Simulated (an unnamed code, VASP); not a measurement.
## SnSe in VASP and in the unnamed code

POSCAR

```
SnSe
1.0
    0.0000000000      3.0100000000      3.0100000000
    2.9197000000      0.0000000000      3.0100000000
    2.9197000000      3.0100000000      0.0000000000
Sn Se
1 1
Direct
    0.0000000000      0.0000000000      0.0000000000
    0.5000000000      0.5000000000      0.5000000000
```

The input INCAR.step1:

```
ALGO     = Normal         # electronic algorithm
EDIFF    = 1E-4           # SCF threshold, eV
ENCUT    = 520            # plane-wave cutoff, eV
GGA      = PE             # functional
ISMEAR   = 0              # smearing method
LASPH    = True           # aspherical terms in the spheres
LCHARG   = False          # write CHGCAR
LREAL    = False          # projectors in reciprocal space
LWAVE    = True           # write WAVECAR
NBANDS   = 17             # bands
NELM     = 80             # most SCF steps
PREC     = Accurate       # precision mode
SIGMA    = 0.05           # smearing width, eV
```

File INCAR.step2:

```
ALGO     = Normal         # electronic algorithm
EDIFF    = 1E-7           # SCF threshold, eV
ENCUT    = 520            # plane-wave cutoff, eV
ISIF     = 2              # what is computed and relaxed
ISMEAR   = 0              # smearing method
ISTART   = 1            
LASPH    = True           # aspherical terms in the spheres
LCHARG   = True           # write CHGCAR
LELF     = True           # ELF
LMIXTAU  = True         
LREAL    = False          # projectors in reciprocal space
LVHAR    = True         
LWAVE    = False          # write WAVECAR
METAGGA  = R2SCAN         # meta-GGA
NBANDS   = 17             # bands
NELM     = 80             # most SCF steps
PREC     = Accurate       # precision mode
SIGMA    = 0.05           # smearing width, eV
```

File KPOINTS:

```
k-points
0
Gamma
  10 10 10
```

Input for the unnamed code:

```yaml
crystal:
  lattice:
    - [0.0, 3.01, 3.01]
    - [2.9197, 0.0, 3.01]
    - [2.9197, 3.01, 0.0]
  atoms:
    - { symbol: Sn, position: [0.0, 0.0, 0.0] }
    - { symbol: Se, position: [0.5, 0.5, 0.5] }
basis:
  ecutwfc: 500
kpoints:
  mp_grid: { grid: [10, 10, 10] }
hamiltonian:
  xc: r2scan
scf:
  occupations: { method: gaussian, width: 0.05 }
output:
  forces: true
  stress: true
  eigenvalues: true
```

Change from the starting cell: strain -0.0300 x Voigt [1, 0, 0, 0, 0, 0], atoms carried along.

Alike in both runs: task single point; functional r2SCAN; k mesh 10 × 10 × 10; occupations gaussian, width 0.05 eV; no spin polarisation.

```csv
,VASP,unnamed code
version,VASP 6.6.1,unnamed code
potentials or method,"VASP PAW PBE potentials, release 64 (Sn_d, Se)","scalar-relativistic, plane waves, PAW"
plane-wave cutoff (eV),520,500
valence electrons in the cell,20,30
```

```csv
,VASP,unnamed code,unnamed code less VASP
gap on the k mesh at the Fermi level (eV),0.49,0.49,0.000
least direct gap on the mesh (eV),0.63,0.63,0.000
pressure (GPa),1.8,1.8,-0.01
"traceless stress, the component that is largest in VASP (GPa)",3.02,3.01,-0.006
```

VASP's potentials were made for PBE, not for r2SCAN. VASP's potentials hold 20 valence electrons a cell and the unnamed code's 30, so a difference there can come from the potentials and not from the codes.

Run times:

|  | VASP | unnamed code |
| --- | --- | --- |
| wall time | not given | 20 s |
| run on | 1 core | 1 thread |
| processor | Intel Xeon 8259CL | Intel Xeon Platinum 8259CL (Skylake/Cascade Lake) |
| launch command | `mpirun -np 1 vasp_std > vasp.out` | `dft run input.yaml --threads 1 --pin off --max-ram 2560MiB --backend cpu --events-out ev --progress --plain --runs-dir out` |

Each run was timed once on a host shared with other jobs, which can slow it. A run may also have computed things that aren't shown. The unnamed code was a development build. These times show the scale of the cost.
